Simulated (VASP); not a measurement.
Runs of VASP 6.6.1 on C. The structure is that of space group Fmmm (No. 69), or close to it. The cells are those of the table. 

```csv
cell,pressure (GPa),largest force (eV/Å)
"a = 4.148, b = 3.756, c = 2.438 Å, angles 81.1, 63.4, 35.5°, 2 atoms",14.0,0.46
"a = 4.148, b = 3.786, c = 2.484 Å, angles 79.9, 64.0, 36.1°, 2 atoms",(b),0.35
"a = 4.148, b = 3.774, c = 2.465 Å, angles 80.4, 63.7, 35.9°, 2 atoms",-5.1,0.16
"a = 4.148, b = 3.750, c = 2.429 Å, angles 81.3, 63.3, 35.4°, 2 atoms",(c),0.76
"a = 4.148, b = 3.780, c = 2.474 Å, angles 80.2, 63.9, 36.0°, 2 atoms",-10.4,0.28
"a = 4.148, b = 3.792, c = 2.493 Å, angles 79.7, 64.1, 36.3°, 2 atoms",(a),0.34
"a = 4.148, b = 3.762, c = 2.447 Å, angles 80.9, 63.5, 35.6°, 2 atoms",7.0,0.20
"a = 4.148, b = 3.789, c = 2.489 Å, angles 79.8, 64.0, 36.2°, 2 atoms",-17.3,0.34
```

Alike in all rows: task single point; level r2SCAN; potentials or basis VASP PAW PBE potentials, release 64 (C); no spin polarisation; k mesh 14 × 14 × 14; cutoff (eV) 520; smearing gaussian 0.05 eV.

Estimate the missing entries.

(a) -19.4; (b) -15.1; (c) 21.7.

Caveats: the PAW data sets were made with another functional, which shifts forces and pressure a little; the stress differs along the axes, from -0 to 36 GPa (at least some runs); the stress differs along the axes, from -40 to -0 GPa (at least some runs); the stress differs along the axes, from -14 to -0 GPa (at least some runs); the stress differs along the axes, from -0 to 56 GPa (at least some runs); the stress differs along the axes, from -28 to 0 GPa (at least some runs); the stress differs along the axes, from -51 to -0 GPa (at least some runs).

Time and hardware: 8 timed runs behind this (r2SCAN single point; inputs of 2 atoms) needed 3.3 to 4.4 min of wall time each (median 3.7 min), on one MPI rank of Intel Xeon Platinum 8488C (Sapphire Rapids). Launch command: `mpirun -np 1 vasp_std > vasp.out`. The hosts were shared with other jobs, which can slow a run.
